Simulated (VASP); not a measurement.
Runs of VASP 6.6.1 on WC. The structure is that of space group P-6m2 (No. 187), or close to it. The cells are those of the table. 

```csv
task,level,potentials or basis,cell,gap on the mesh (eV),pressure (GPa),relaxed volume (Å³/atom)
relaxation of cell and atoms,RPBE,"VASP PAW PBE potentials, release 64 (W_sv, C)","relaxed from a = 2.906, b = 2.906, c = 2.837 Å, angles 90.0, 90.0, 120.0°, 2 atoms",none,0.0,10.67
relaxation of cell and atoms,PBE,"VASP PAW PBE potentials, release 64 (W_sv, C)","relaxed from a = 2.906, b = 2.906, c = 2.837 Å, angles 90.0, 90.0, 120.0°, 2 atoms",none,0.0,10.55
single point,RPBE,"VASP PAW PBE potentials, release 64 (W_sv, C)","a = 2.933, b = 2.933, c = 2.858 Å, angles 90.0, 90.0, 120.0°, 2 atoms",none,(a),-
relaxation of cell and atoms,LDA,"VASP PAW LDA potentials, release 64 (W_sv, C)","relaxed from a = 2.906, b = 2.906, c = 2.837 Å, angles 90.0, 90.0, 120.0°, 2 atoms",none,-0.1,10.19
```

Alike in all rows: no spin polarisation; k mesh 11 × 11 × 10; cutoff (eV) 600; smearing methfessel-paxton 0.05 eV.

Problem. Estimate the missing entries.

Solution. (a) 0.9.

Caveats: spin-orbit coupling is left out, which moves the levels of the heavy elements; the PAW data sets were made with another functional, which shifts forces and pressure a little (at least some runs).

A k mesh can miss the band edges, and the runs leave out spin-orbit coupling on W.

A gap of «none» marks levels without a gap at the run's occupations.

Wall time of the runs with 2 atoms in the input: RPBE single point, 12 s; PBE cell relaxation, 34 s; RPBE cell relaxation, 98 s; LDA cell relaxation, 1.7 min. They ran on one MPI rank of AMD EPYC (Zen 3) or Intel Xeon 8481C. Launch command: `mpirun -np 1 vasp_std > vasp.out`. The times give a sense of scale, and aren't a controlled comparison. The hosts were shared, so the times are rough.
